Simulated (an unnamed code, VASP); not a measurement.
Two plane-wave programs on Si2Ni

INCAR

```
SYSTEM = Si2Ni
ALGO     = Normal         ! electronic algorithm
DIPOL    = 0.5 0.5 0.488
EDIFF    = 1E-6           ! SCF threshold, eV
ENCUT    = 520            ! plane-wave cutoff, eV
GGA      = PS             ! functional
GGA_COMPAT= .False.      
IDIPOL   = 3            
ISIF     = 2              ! what is computed and relaxed
ISMEAR   = 0              ! smearing method
LASPH    = .True.         ! aspherical terms in the spheres
LCHARG   = .False.        ! write CHGCAR
LDAU     = .True.         ! DFT+U
LDAUJ    = 0 0          
LDAUL    = -1 2           ! shell
LDAUPRINT= 1            
LDAUTYPE = 2            
LDAUU    = 0 3            ! U, eV
LDIPOL   = .True.       
LMAXMIX  = 4              ! l up to which the mixer works
LREAL    = .False.        ! projectors in reciprocal space
LWAVE    = .False.        ! write WAVECAR
NBANDS   = 27             ! bands
NELM     = 200            ! most SCF steps
NELMDL   = -8           
PREC     = Accurate       ! precision mode
SIGMA    = 0.1            ! smearing width, eV
```

KPOINTS

```
k-points
0
Gamma
  9 9 1
  0 0 0
```

The input POSCAR:

```
Si2Ni
1.0
    3.8123023665      0.0000000000      0.0000000000
    0.0000000000      3.8123023665      0.0000000000
    0.0000000000      0.0000000000     19.0435572830
Si Ni
4 2
Direct
    0.5000000000      0.0000000000      0.3938339822
    0.0000000000      0.5000000000      0.3938339822
    0.0000000000      0.5000000000      0.5353886726
    0.5000000000      0.0000000000      0.5353886726
    0.5000000000      0.5000000000      0.4646113274
    0.0000000000      0.0000000000      0.6061660178
```

Input for the unnamed code:

```yaml
crystal:
  lattice:
    - [3.8123023665, 0.0, 0.0]
    - [0.0, 3.8123023665, 0.0]
    - [0.0, 0.0, 19.043557283]
  atoms:
    - { symbol: Si, position: [0.5, 0.0, 0.3938339822] }
    - { symbol: Si, position: [0.0, 0.5, 0.3938339822] }
    - { symbol: Ni, position: [0.5, 0.5, 0.4646113274] }
    - { symbol: Si, position: [0.0, 0.5, 0.5353886726] }
    - { symbol: Si, position: [0.5, 0.0, 0.5353886726] }
    - { symbol: Ni, position: [0.0, 0.0, 0.6061660178] }
basis:
  ecutwfc: 420
kpoints:
  mp_grid: { grid: [9, 9, 1] }
hamiltonian:
  xc: pbesol
  hubbard: { sites: [{ species: Ni, l: d, u_eff: 3.0 }], double_counting: fll }
scf:
  occupations: { method: gaussian, width: 0.1 }
  max_iter: 88
output:
  forces: true
  eigenvalues: true
  stress: true
efield:
  axis: 3
  dipole_correction: true
  ramp_width: 0.04
```

Alike in both runs: task single point; functional PBEsol; k mesh 9 × 9 × 1; occupations gaussian, width 0.1 eV; no spin polarisation; Hubbard terms Ni d U = 3.0 eV.

|  | VASP | unnamed code |
| --- | --- | --- |
| version | VASP 6.6.1 | unnamed code |
| potentials or method | VASP PAW PBE potentials, release 64 (Si, Ni) | scalar-relativistic, plane waves, PAW |
| plane-wave cutoff (eV) | 520 | 420 |
| valence electrons in the cell | 36 | 52 |

VASP gave:

| Item | Value |
| --- | --- |
| gap on the k mesh at the Fermi level (eV) | none |
| rms of the force components (eV/Å) | 0.570 |

Estimate the unnamed code's values.

gap on the k mesh at the Fermi level (eV): none; rms of the force components (eV/Å): 0.544.

VASP's potentials were made for PBE, not for PBEsol. The programs project onto different local orbitals, so the same U acts differently, and such runs can settle in different states. A gap of «none» marks a metal or a gap that the smearing closes. VASP's potentials hold 36 valence electrons a cell and the unnamed code's 52, so a difference there can come from the potentials and not from the codes. The unnamed code's warnings: filled band counts differ across k points, vacuum below fermi.

Run times:

- unnamed code: 7.4 s of wall time on 2 threads of an Intel Xeon 6975P-C (Granite Rapids), started by `dft run input.yaml --threads 2 --pin off --max-ram 5120MiB --backend cpu --events-out ev --progress --plain --runs-dir out`.

Each time is that of a single run on a host shared with other jobs, which can slow it. A run may also have computed things that aren't shown. The unnamed code was a development build. These times show the scale of the cost.
